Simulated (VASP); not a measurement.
A run of VASP 6.6.1 is set up as follows.

The input POSCAR:

```
Be12HCl
1.0
    4.5800000000      0.0000000000      0.0000000000
    2.2900000000      3.9663960000      0.0000000000
    0.0000000000      0.0000000000     14.5884300000
Be Cl H
12 1 1
Direct
    0.0000000000      0.0000000000      0.0685474722
    0.5000000000      0.0000000000      0.0685474722
   -0.0000002521      0.5000005042      0.0685474722
    0.4999997479      0.5000005042      0.0685474722
   -0.1960801290      0.3432082929      0.1843104433
    0.3701306056      0.3279047276      0.1807733937
   -0.1728950336      0.8497638662      0.1981364684
    0.3528429650      0.8275018430      0.1852221247
   -0.0368459627     -0.0518102580      0.3328322513
    0.4190701326      0.0256151932      0.3106434346
   -0.0237237612      0.5089759066      0.3232356052
    0.4775311266      0.4923613275      0.2916557848
    0.6608793794      0.6873242107      0.5911945288
    0.4659790146      0.5973432809      0.5546998546
```

INCAR.step1

```
PREC = Accurate ; ENCUT = 580
ISMEAR = -1 ; SIGMA = 0.1
LREAL = False ; LASPH = True
NELM = 120 ; NBANDS = 29
GGA = PE ; ALGO = Normal
EDIFF = 1E-5 ; LWAVE = True
LCHARG = False ; GGA_COMPAT = False
NELMDL = -8
```

Contents of INCAR.step2:

```
PREC = Accurate ; ENCUT = 580
EDIFF = 1E-6 ; ISMEAR = -1
SIGMA = 0.1 ; LREAL = False
LASPH = True ; NELM = 120
ALGO = Normal ; ISIF = 2
LWAVE = False ; LCHARG = True
METAGGA = R2SCAN ; LMIXTAU = True
LELF = True ; LVHAR = True
NBANDS = 29 ; ISTART = 1
GGA_COMPAT = False
```

File KPOINTS:

```
regular mesh
0
Gamma
  3 3 1
```

Potentials or basis: VASP PAW PBE potentials, release 64 (Be, Cl, H).

The run is started by

```bash
$ cat potpaw_PBE.64/Be/POTCAR potpaw_PBE.64/Cl/POTCAR potpaw_PBE.64/H/POTCAR > POTCAR
$ cp INCAR.step1 INCAR
$ mpirun -np 1 vasp_std > vasp.out
$ cp INCAR.step2 INCAR
$ mpirun -np 1 vasp_std > vasp.out
```

Question: Estimate the band gap on the k mesh.

Answer: Zero (bands 16 and 17 overlap by 1.84 eV).

Question: Estimate the largest force.

Answer: 2.328 eV/Å.

Forces in eV/Å, atoms in the order of the input:
```
Be  -0.271 -0.057 -0.189
Be   0.246 -0.237 -0.618
Be  -0.116  0.249 -0.289
Be   0.023  0.236 -1.144
Be   1.779 -0.518  0.662
Be  -1.985 -0.085  0.319
Be  -0.031 -0.595 -0.309
Be  -0.715  0.352 -0.048
Be   1.332  1.857 -0.448
Be   0.931 -0.657  0.309
Be  -0.940 -0.785 -0.476
Be  -0.255  0.243  2.254
Cl   0.174  0.067  0.096
H   -0.171 -0.071 -0.117
```

Caveat: the k points lie up to 0.53 Å⁻¹ apart, too coarse for converged energies and pressures of a metal; the atoms stand as in a frame of molecular dynamics; there is no dipole correction, which matters where the two faces differ; the PAW data sets were made with another functional, which shifts forces and pressure a little.

Run time: the r2SCAN single point behind this (14 atoms in its input) took 4.4 min of wall time on one MPI rank of Intel Xeon Platinum 8375C (Ice Lake). The host was shared, so the time is rough.
